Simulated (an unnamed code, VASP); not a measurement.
Ti in VASP and in the unnamed code

```
CELL_PARAMETERS angstrom
-1.62582 1.62582 1.62582
1.62582 -1.62582 1.62582
1.62582 1.62582 -1.62582
ATOMIC_POSITIONS crystal
Ti 0.00000 0.00000 0.00000
```

Alike in both runs: task electric field gradients; functional r2SCAN; k mesh 18 × 18 × 18; occupations fermi-dirac, width 0.05 eV; no spin polarisation.

|  | VASP | unnamed code |
| --- | --- | --- |
| version | VASP 6.6.1 | unnamed code |
| potentials or method | VASP PAW PBE potentials, release 64 (Ti_sv) | PAW with the unnamed code's default frozen-core files, scalar-relativistic |
| plane-wave cutoff (eV) | 520 | 500 |
| valence electrons in the cell | 12 | 12 |

|  | VASP | unnamed code | unnamed code less VASP |
| --- | --- | --- | --- |
| pressure (GPa) | 0.5 | 0.1 | -0.43 |

VASP's potentials were made for PBE, not for r2SCAN. With one functional, cell and mesh, what is left measures potentials, basis and numerics.

How long it took:

- unnamed code: 5.2 s of wall time on 1 thread of an Arm Neoverse V2, started by `dft run input.yaml --threads 1 --pin off --max-ram 2048MiB --backend cpu --events-out ev --progress --plain --runs-dir out`.

Each run was timed once on a host shared with other jobs, which can slow it. A time includes anything else that the run computed. The unnamed code was a development build. These times show the scale of the cost.
